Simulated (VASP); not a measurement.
Here is a VASP 6.6.1 calculation.

INCAR

```
SYSTEM = Ag
ALGO     = Normal         ! electronic algorithm
EDIFF    = 1E-7           ! SCF threshold, eV
EDIFFG   = -0.001         ! ionic threshold
ENCUT    = 500            ! plane-wave cutoff, eV
GGA      = CA             ! functional
GGA_COMPAT= .FALSE.      
IBRION   = 2              ! ionic algorithm
ISIF     = 3              ! what is computed and relaxed
ISMEAR   = -1             ! smearing method
LASPH    = .TRUE.         ! aspherical terms in the spheres
LCHARG   = .FALSE.        ! write CHGCAR
LREAL    = .FALSE.        ! projectors in reciprocal space
LWAVE    = .FALSE.        ! write WAVECAR
NELM     = 120            ! most SCF steps
NELMIN   = 4            
NSW      = 80             ! ionic steps
PREC     = Accurate       ! precision mode
SIGMA    = 0.15           ! smearing width, eV
```

File KPOINTS:

```
k-points
0
G
  16 16 16
  0 0 0
```

The input POSCAR:

```
Ag
1.0
   -1.5909109077      1.5909109077      1.5909109077
    1.5909109077     -1.5909109077      1.5909109077
    1.5909109077      1.5909109077     -1.5909109077
Ag
1
Direct
    0.0000000000      0.0000000000      0.0000000000
```

Potentials or basis: VASP PAW LDA potentials, release 64 (Ag).

Launch:

```bash
$ cat potpaw_LDA.64/Ag/POTCAR > POTCAR
$ mpirun -np 1 vasp_std > vasp.out
```

Q: What does it give for the space group after relaxing (to 0.1 Å)?

A: Im-3m (No. 229).

Q: Predict the relaxed volume.

A: 16.14 Å³/atom.

Q: Estimate the band gap on the k mesh.

A: Zero (an odd number of electrons rules out a gap without spin polarisation).

Final structure:
```xyz
1
Lattice="-1.5920 1.5920 1.5920 1.5920 -1.5920 1.5920 1.5920 1.5920 -1.5920" Properties=species:S:1:pos:R:3 pbc="T T T"
Ag    0.0000    0.0000    0.0000
```

The LDA cell relaxation behind this needed 86 s on one MPI rank of Intel Xeon 8259CL. The host was shared with other jobs, which can slow a run.
